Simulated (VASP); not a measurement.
# Hf (Fm-3m) in VASP: single point with LDA

Aim: the single point of Hf with LDA.

Program: VASP 6.6.1. These are calculated values, not measurements. Logs are shortened: lines on timing, memory, paths and dates and some standing lists are left out, and cuts for length are marked.

## 1. The cell of the first run

The structure is cubic, space group Fm-3m (No. 225). Conventional cell: a = 4.251 Å, b = 4.251 Å, c = 4.251 Å, α = 90.00°, β = 90.00°, γ = 90.00°. Hf (site symmetry m-3m) has 12 Hf at 3.01 Å within 4.0 Å.

This isn't the form of Hf at room conditions, which is hcp.

## 2. Single point, LDA (19.20 Å³/atom)

The input, INCAR:

```
SYSTEM = Hf
  PREC = Accurate
  ENCUT = 500
  EDIFF = 1E-6
  ISMEAR = -1
  SIGMA = 0.1
  LREAL = .FALSE.
  LASPH = .TRUE.
  NELM = 120
  ALGO = Normal
  ISIF = 2
  LWAVE = .FALSE.
  LCHARG = .FALSE.
  GGA = CA
  NBANDS = 11
  GGA_COMPAT = .FALSE.
```

The input, KPOINTS:

```
Automatic mesh
0
G
  16 16 16
  0 0 0
```

The input, POSCAR:

```
Hf
1.0
    0.0000000000      2.1254843885      2.1254843885
    2.1254843885      0.0000000000      2.1254843885
    2.1254843885      2.1254843885      0.0000000000
Hf
1
Direct
    0.0000000000      0.0000000000      0.0000000000
```

Potentials or basis: VASP PAW LDA potentials, release 64 (Hf_pv).

The run is started by

```
> cat potpaw_LDA.64/Hf_pv/POTCAR > POTCAR
> mpirun -np 1 vasp_std > vasp.out
```

OUTCAR:

```text
SYSTEM = Hf
   PREC = Accurate
   ENCUT = 500
   EDIFF = 1E-6
   ISMEAR = -1
   LREAL = .FALSE.
   LASPH = .TRUE.
   NELM = 120
   ISIF = 2
   GGA = CA

 ion  position               nearest neighbor table
   1  0.000  0.000  0.000-

  LATTYP: Found a face centered cubic cell.
 ALAT       =     4.2509687770

  Lattice vectors:

 A1 = (   0.0000000000,   2.1254843885,   2.1254843885)
 A2 = (   2.1254843885,   0.0000000000,   2.1254843885)
 A3 = (   2.1254843885,   2.1254843885,   0.0000000000)

Analysis of symmetry for initial positions (statically):
=====================================================================
 Subroutine PRICEL returns:
 Original cell was already a primitive cell.

 Routine SETGRP: Setting up the symmetry group for a
 face centered cubic supercell.

 Subroutine GETGRP returns: Found 48 space group operations
 (whereof 48 operations were pure point group operations)
 out of a pool of 48 trial point group operations.

The static configuration has the point symmetry O_h .

Analysis of symmetry for dynamics (positions and initial velocities):
=====================================================================
 Subroutine PRICEL returns:
 Original cell was already a primitive cell.

 Routine SETGRP: Setting up the symmetry group for a
 face centered cubic supercell.

 Subroutine GETGRP returns: Found 48 space group operations
 (whereof 48 operations were pure point group operations)
 out of a pool of 48 trial point group operations.

The dynamic configuration has the point symmetry O_h .

 Subroutine INISYM returns: Found 48 space group operations
 (whereof 48 operations are pure point group operations),
 and found     1 'primitive' translations

----------------------------------------------------------------------------------------

                                     Primitive cell

  volume of cell :      19.2045

  direct lattice vectors                    reciprocal lattice vectors
     0.000000000  2.125484388  2.125484388    -0.235240495  0.235240495  0.235240495
     2.125484388  0.000000000  2.125484388     0.235240495 -0.235240495  0.235240495
     2.125484388  2.125484388  0.000000000     0.235240495  0.235240495 -0.235240495

  length of vectors
     3.005888849  3.005888849  3.005888849     0.407448490  0.407448490  0.407448490

  position of ions in fractional coordinates (direct lattice)
     0.000000000  0.000000000  0.000000000

  ion indices of the primitive-cell ions
   primitive index   ion index
                 1           1

----------------------------------------------------------------------------------------

 KPOINTS: Automatic mesh

Automatic generation of k-mesh.
 Grid dimensions read from file:
 generate k-points for:   16   16   16

 Generating k-lattice:

  Cartesian coordinates                     Fractional coordinates (reciprocal lattice)
    -0.014702531  0.014702531  0.014702531     0.062500000  0.000000000  0.000000000
     0.014702531 -0.014702531  0.014702531     0.000000000  0.062500000  0.000000000
     0.014702531  0.014702531 -0.014702531     0.000000000  0.000000000  0.062500000

  Length of vectors
     0.025465531  0.025465531  0.025465531

  Shift w.r.t. Gamma in fractional coordinates (k-lattice)
     0.000000000  0.000000000  0.000000000

 Subroutine IBZKPT returns following result:
 ===========================================

 Found    145 irreducible k-points:

 Following reciprocal coordinates:
            Coordinates               Weight
  0.000000  0.000000  0.000000      1.000000
  0.062500  0.000000  0.000000      8.000000
  0.125000  0.000000  0.000000      8.000000
  0.187500  0.000000  0.000000      8.000000
  0.250000  0.000000  0.000000      8.000000
  0.312500  0.000000  0.000000      8.000000
[... 16 lines left out ...]
 -0.125000  0.062500  0.000000     24.000000
 -0.062500  0.062500  0.000000     12.000000
 [... further k-points ...]
   k-points           NKPTS =    145   k-points in BZ     NKDIM =    145   number of bands    NBANDS=     11
   number of dos      NEDOS =    301   number of ions     NIONS =      1
   total plane-waves  NPLWV =  13824
   dimension x,y,z NGX =    24 NGY =   24 NGZ =   24
   dimension x,y,z NGXF=    48 NGYF=   48 NGZF=   48
   ions per type =               1
   NGX,Y,Z   is equivalent  to a cutoff of  13.27, 13.27, 13.27 a.u.
   NGXF,Y,Z  is equivalent  to a cutoff of  26.55, 26.55, 26.55 a.u.
 SYSTEM =  Hf
   PREC   = accura    normal or accurate (medium, high low for compatibility)
   ISTART =      0    job   : 0-new  1-cont  2-samecut
   ICHARG =      2    charge: 1-file 2-atom 10-const
   ISPIN  =      1    spin polarized calculation?
   LNONCOLLINEAR =      F non collinear calculations
   LSORBIT =      F    spin-orbit coupling
   LASPH  =      T    aspherical Exc in radial PAW
   ENCUT  =  500.0 eV  36.75 Ry    6.06 a.u.   5.48  5.48  5.48*2*pi/ulx,y,z
   NELM   =    120;   NELMIN=  2; NELMDL= -5     # of ELM steps
   EDIFF  = 0.1E-05   stopping-criterion for ELM
   LREAL  =      F    real-space projection
   EDIFFG = 0.1E-04   stopping-criterion for IOM
   NSW    =      0    number of steps for IOM
   IBRION =     -1    ionic relax: 0-MD 1-quasi-New 2-CG
   NFREE  =      0    steps in history (QN), initial steepest desc. (CG)
   ISIF   =      2    stress and relaxation
   ISYM   =      2    0-nonsym 1-usesym 2-fastsym
   POTIM  = 0.5000    time-step for ionic-motion
   TEBEG  =    0.0;   TEEND  =   0.0 temperature during run
   PSTRESS=    0.0 pullay stress
   NELECT =      10.0000    total number of electrons
   NUPDOWN=      -1.0000    fix difference up-down
   EMIN   =  10.00;   EMAX   =-10.00  energy-range for DOS
   EFERMI =   0.00;   METHOD = LEGACY
   ISMEAR =    -1;   SIGMA  =   0.10  broadening in eV -4-tet -1-fermi 0-gaus
   EFERMI_NEDOS =   21; number of points for ismear=-14 and -15
   IALGO  =     38    algorithm
   IMIX   =      4    mixing-type and parameters
     AMIX     =   0.40;   BMIX     =  1.00
     AMIX_MAG =   1.60;   BMIX_MAG =  1.00
  volume/ion in A,a.u.               =      19.20       129.60
  Fermi-wavevector in a.u.,A,eV,Ry     =   1.317064  2.488890 23.601453  1.734658
  Thomas-Fermi vector in A             =   2.447132
   LORBIT       =      0    0 simple, 1 ext, 2 COOP (PROOUT), +10 PAW based schemes
   GGA     = CA    functional components
   LHFCALC =     F    Hartree Fock is set to
   AEXX    =    0.0000 exact exchange contribution
   IVDW    =     0    specifies the selected vdW correction
   LEPSILON=     F    determine dielectric tensor
   LRPA    =     F    only Hartree local field effects (RPA)
 non-spin polarized calculation
  energy-cutoff  :      500.00
  volume of cell :       19.20
 maximum number of plane-waves:       531
 NGX is ok and might be reduce to    24

 number of electron      10.0000000 magnetization

 number of electron       9.9999999 magnetization

 Free energy of the ion-electron system (eV)
  ---------------------------------------------------
  ext. energy  EPLUGINS =         0.00000000
  ---------------------------------------------------
  free energy    TOTEN  =       -10.60701804 eV

  energy without entropy =      -10.56659263  energy(sigma->0) =      -10.58680534

 E-fermi :   5.7722     XC(G=0): -12.1837

 val. band max:        5.7540179581   @ k =  -0.4375   0.1250   0.0000
 cond. band min:       5.7929830629   @ k =   0.1875   0.1250   0.0000
 fundamental gap:      0.0389651048
 Fermi energy:         5.7721547954

 k-point     1 :       0.0000    0.0000    0.0000
  band No.  band energies     occupation
      1     -23.5553      2.00000
      2     -23.5553      2.00000
      3     -23.5553      2.00000
      4      -1.8805      2.00000
      5       7.1208      0.00000
      6       7.1208      0.00000
      7       7.1208      0.00000
      8      10.4664      0.00000
      9      10.4664      0.00000
     10      17.6803      0.00000
     11      18.3695      0.00000

 k-point     2 :       0.0625    0.0000    0.0000
  band No.  band energies     occupation
      1     -23.6127      2.00000
      2     -23.5622      2.00000
      3     -23.5622      2.00000
      4      -1.7139      2.00000
      5       6.9563      0.00001
      6       7.2005      0.00000
      7       7.2005      0.00000
      8      10.3713      0.00000
      9      10.3713      0.00000
     10      18.0471      0.00000
     11      18.3692      0.00000

 k-point     3 :       0.1250    0.0000    0.0000
  band No.  band energies     occupation
      1     -23.7736      2.00000
      2     -23.5817      2.00000
      3     -23.5817      2.00000
      4      -1.2380      2.00000
      5       6.5526      0.00082
      6       7.3982      0.00000
      7       7.3982      0.00000
      8      10.1728      0.00000
      9      10.1728      0.00000
     10      18.3682      0.00000
     11      18.9371      0.00000

 k-point     4 :       0.1875    0.0000    0.0000
  band No.  band energies     occupation
      1     -24.0071      2.00000
      2     -23.6107      2.00000
      3     -23.6107      2.00000
      4      -0.5272      2.00000
      5       6.1016      0.07153
      6       7.5695      0.00000
      7       7.5695      0.00000
      8      10.1096      0.00000
      9      10.1096      0.00000
     10      18.3633      0.00000
     11      18.8697      0.00000

 k-point     5 :       0.2500    0.0000    0.0000
  band No.  band energies     occupation
      1     -24.2725      2.00000
      2     -23.6446      2.00000
      3     -23.6446      2.00000
      4       0.2830      2.00000
      5       5.8031      0.84668
      6       7.5326      0.00000
      7       7.5326      0.00000
      8      10.4379      0.00000
      9      10.4379      0.00000
     10      17.9403      0.00000
     11      18.3787      0.00000
[... 211 lines left out ...]
 k-point    21 :      -0.2500    0.0625    0.0000
  band No.  band energies     occupation
      1     -24.3615      2.00000
      2     -23.7130      2.00000
      3     -23.6407      2.00000
      4       0.6791      2.00000
      5       5.6700      1.47064
      6       7.3395      0.00000
      7       7.5960      0.00000
      8      10.0314      0.00000
      9      11.3338      0.00000
     10      18.0091      0.00000
     11      18.3827      0.00000

 k-point    22 :      -0.1875    0.0625    0.0000
  band No.  band energies     occupation
      1     -24.1052      2.00000
      2     -23.6741      2.00000
      3     -23.6068      2.00000
      4      -0.1258      2.00000
      5       5.8701      0.54582
      6       7.5299      0.00000
      7       7.7229      0.00000
      8       9.5805      0.00000
      9      10.7352      0.00000
     10      18.3619      0.00000
     11      18.9071      0.00000

 k-point    23 :      -0.1250    0.0625    0.0000
  band No.  band energies     occupation
      1     -23.8679      2.00000
      2     -23.6334      2.00000
      3     -23.5798      2.00000
      4      -0.8847      2.00000
      5       6.2724      0.01335
      6       7.5151      0.00000
      7       7.5580      0.00000
      8       9.6699      0.00000
      9      10.4799      0.00000
     10      18.3676      0.00000
     11      19.4981      0.00000

 k-point    24 :      -0.0625    0.0625    0.0000
  band No.  band energies     occupation
      1     -23.6929      2.00000
      2     -23.5940      2.00000
      3     -23.5641      2.00000
      4      -1.4435      2.00000
      5       6.6952      0.00020
      6       7.3176      0.00000
      7       7.3490      0.00000
      8      10.0311      0.00000
      9      10.4443      0.00000
     10      18.3688      0.00000
     11      18.6165      0.00000

 [... further k-points ...]

------------------------ aborting loop because EDIFF is reached ----------------------------------------

  FORCE on cell =-STRESS in cart. coord.  units (eV):
  Direction    XX          YY          ZZ          XY          YZ          ZX
  --------------------------------------------------------------------------------------
  -------------------------------------------------------------------------------------
  Total        1.2351160      1.2351160      1.2351160     -0.0000000     -0.0000000      0.0000000
  in kB      103.0420706    103.0420706    103.0420706     -0.0000000     -0.0000000      0.0000000
  external PRESSURE =     103.0420706 kB  Pullay stress =       0.0000000 kB

 VOLUME and BASIS-vectors are now :
 -----------------------------------------------------------------------------
  energy-cutoff  :      500.00
  volume of cell :       19.20
      direct lattice vectors                 reciprocal lattice vectors
     0.000000000  2.125484388  2.125484388    -0.235240495  0.235240495  0.235240495
     2.125484388  0.000000000  2.125484388     0.235240495 -0.235240495  0.235240495
     2.125484388  2.125484388  0.000000000     0.235240495  0.235240495 -0.235240495

 POSITION                                       TOTAL-FORCE (eV/Angst)
 -----------------------------------------------------------------------------------
      0.00000      0.00000      0.00000         0.000000      0.000000     -0.000000
 -----------------------------------------------------------------------------------
    total drift:                               -0.000000      0.000000     -0.000000

  FREE ENERGIE OF THE ION-ELECTRON SYSTEM (eV)
  ---------------------------------------------------
  free  energy   TOTEN  =       -10.6070180442 eV

  energy  without entropy=      -10.5665926313  energy(sigma->0) =      -10.58680534
```

Run time: 16 s. Hardware: 1 thread of Intel Xeon (Emerald Rapids), shared host; peak memory 0.15 GiB.

Results:

```
Free energy            : -10.6070 eV
Pressure               : 10.3 GPa
Band gap on the k mesh : zero (bands 5 and 6 overlap by 1.84 eV)
```

Caveat: the cell stands under pressure; spin-orbit coupling is left out, which moves the levels of the heavy elements.

The gap in the log of VASP goes by the Fermi energy; the results here count the filled bands.